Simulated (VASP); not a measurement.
Here is a VASP 6.6.1 calculation.

File INCAR:

```
SYSTEM = CaS
PREC = Accurate
ENCUT = 500
EDIFF = 1E-6
ISMEAR = 0
SIGMA = 0.01
LREAL = .False.
LASPH = .True.
NELM = 120
ALGO = Normal
ISIF = 2
LWAVE = .False.
LCHARG = .True.
LELF = .True.
LVHAR = .True.
NBANDS = 15
GGA_COMPAT = .False.
```

The input KPOINTS:

```
regular mesh
0
Gamma
  8 8 8
  0 0 0
```

POSCAR

```
CaS
1.0
    0.0000000000      2.8430000000      2.8430000000
    2.8430000000      0.0000000000      2.8430000000
    2.8430000000      2.8430000000      0.0000000000
Ca S
1 1
Direct
    0.0000000000      0.0000000000      0.0000000000
    0.5000000000      0.5000000000      0.5000000000
```

Potentials or basis: VASP PAW LDA potentials, release 64 (Ca_sv, S).

Run with:

```bash
$ cat potpaw_LDA.64/Ca_sv/POTCAR potpaw_LDA.64/S/POTCAR > POTCAR
$ mpirun -np 1 vasp_std > vasp.out
```

**Question.** Estimate the band gap on the k mesh.

**Answer.** 2.13 eV (least direct gap 2.95 eV).

**Question.** What does it give for the pressure?

**Answer.** -3.6 GPa.

Caveat: the cell stands under tension. Expect the measured gap to be larger: semilocal functionals such as LDA lack the derivative discontinuity.

Cost: the LDA single point behind this (2 atoms in its input) took 16 s of wall time on one MPI rank of AMD EPYC 7R43 (Zen 3). The host was shared, so the time is rough.
